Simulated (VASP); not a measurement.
## GeN: single point with PBE

The system is GeN, a sheet with vacuum.

```
Ge N
1.0
     3.12181    0.00000    0.00000
    -1.56090    2.70357    0.00000
     0.00000    0.00000   24.93484
Ge N
1 1
Cartesian
  0.0000 0.0000 7.8372
  1.5609 0.9012 7.1628
```

The cell was generated, and may not be a known phase.

* Program: VASP 6.6.1
* Task: single point
* Functional: PBE
* Potentials or basis: VASP PAW PBE potentials, release 64 (Ge_d, N)
* Cutoff: 520 eV
* k mesh: 24 × 24 × 1
* Occupations: gaussian, width 0.1 eV
* Spin: no spin polarisation

The largest force is 0.006 eV/Å and the band gap on the k mesh is zero (an odd number of electrons rules out a gap without spin polarisation).

Forces in eV/Å, atoms in the order of the input:
```
Ge   0.000  0.000 -0.006
N    0.000  0.000  0.006
```

Levels at points of the mesh, in eV from the Fermi level:
```tsv
k point	band 7	band 8	band 9	band 10	band 11	band 12	band 13	band 14
(0.00, 0.00, 0.00)	-6.28	-2.87	-2.87	-0.77	2.33	4.36	4.92	5.01
(0.50, 0.00, 0.00)	-9.58	-4.38	-3.40	-0.29	2.13	6.03	8.41	8.76
```

Run time: 7.6 min on 1 thread of Intel(R) Xeon(R) Processor (Emerald Rapids), with other jobs on the host, peak memory 0.43 GiB.

Caveat: an odd number of electrons without spin polarisation forces a metal; a magnetic or distorted state may lie lower.
